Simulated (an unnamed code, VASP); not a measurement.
**Two plane-wave programs on Cu2O**

Contents of INCAR:

```
ALGO     = Normal         # electronic algorithm
EDIFF    = 1E-6           # SCF threshold, eV
ENCUT    = 600            # plane-wave cutoff, eV
GGA      = PE             # functional
GGA_COMPAT= False        
ISIF     = 2              # what is computed and relaxed
ISMEAR   = 0              # smearing method
LASPH    = True           # aspherical terms in the spheres
LCHARG   = False          # write CHGCAR
LREAL    = False          # projectors in reciprocal space
LWAVE    = False          # write WAVECAR
NBANDS   = 21             # bands
NELM     = 120            # most SCF steps
PREC     = Accurate       # precision mode
SIGMA    = 0.05           # smearing width, eV
```

The input KPOINTS:

```
k-points
0
Gamma
  6 6 6
```

POSCAR

```
Cu2O
1.0
    0.0000000000      2.5853227203      2.5853227203
    2.5853227203      0.0000000000      2.5853227203
    2.5853227203      2.5853227203      0.0000000000
O Cu
1 2
Direct
    0.0000000000      0.0000000000      0.0000000000
    0.2500000000      0.2500000000      0.2500000000
    0.7500000000      0.7500000000      0.7500000000
```

Input for the unnamed code:

```yaml
crystal:
  lattice:
    - [0.0, 2.5853227203, 2.5853227203]
    - [2.5853227203, 0.0, 2.5853227203]
    - [2.5853227203, 2.5853227203, 0.0]
  atoms:
    - { symbol: O, position: [0.0, 0.0, 0.0] }
    - { symbol: Cu, position: [0.25, 0.25, 0.25] }
    - { symbol: Cu, position: [0.75, 0.75, 0.75] }
basis:
  ecutwfc: 420
kpoints:
  mp_grid: { grid: [6, 6, 6] }
hamiltonian:
  xc: pbe
scf:
  occupations: { method: gaussian, width: 0.05 }
output:
  forces: true
  stress: true
  eigenvalues: true
```

Alike in both runs: task single point; functional PBE; k mesh 6 × 6 × 6; occupations gaussian, width 0.05 eV; no spin polarisation.

|  | VASP | unnamed code |
| --- | --- | --- |
| version | VASP 6.6.1 | unnamed code |
| potentials or method | VASP PAW PBE potentials, release 64 (O, Cu), cutoff 600 eV | scalar-relativistic, plane waves, PAW |
| valence electrons in the cell | 28 | 44 |

|  | VASP | unnamed code | unnamed code less VASP |
| --- | --- | --- | --- |
| gap on the k mesh at the Fermi level (eV) | none | none | - |
| pressure (GPa) | 0.2 | -0.1 | -0.30 |

A gap of «none» marks a metal or a gap that the smearing closes. With one functional, cell and mesh, what is left measures potentials, basis and numerics. VASP's potentials hold 28 valence electrons a cell and the unnamed code's 44, so a difference there can come from the potentials and not from the codes.

Run times:

|  | unnamed code | VASP |
| --- | --- | --- |
| wall time | 2.2 s | not given |
| run on | 1 thread | 1 core |
| processor | Arm Neoverse N1 | Intel Xeon 8259CL |
| launch command | `dft run input.yaml --threads 1 --pin off --max-ram 1228MiB --backend cpu --events-out ev --progress --plain --runs-dir out` | `mpirun -np 1 vasp_std > vasp.out` |

Each run was timed once on a host shared with other jobs, which can slow it. A time includes anything else that the run computed. The unnamed code was a development build.
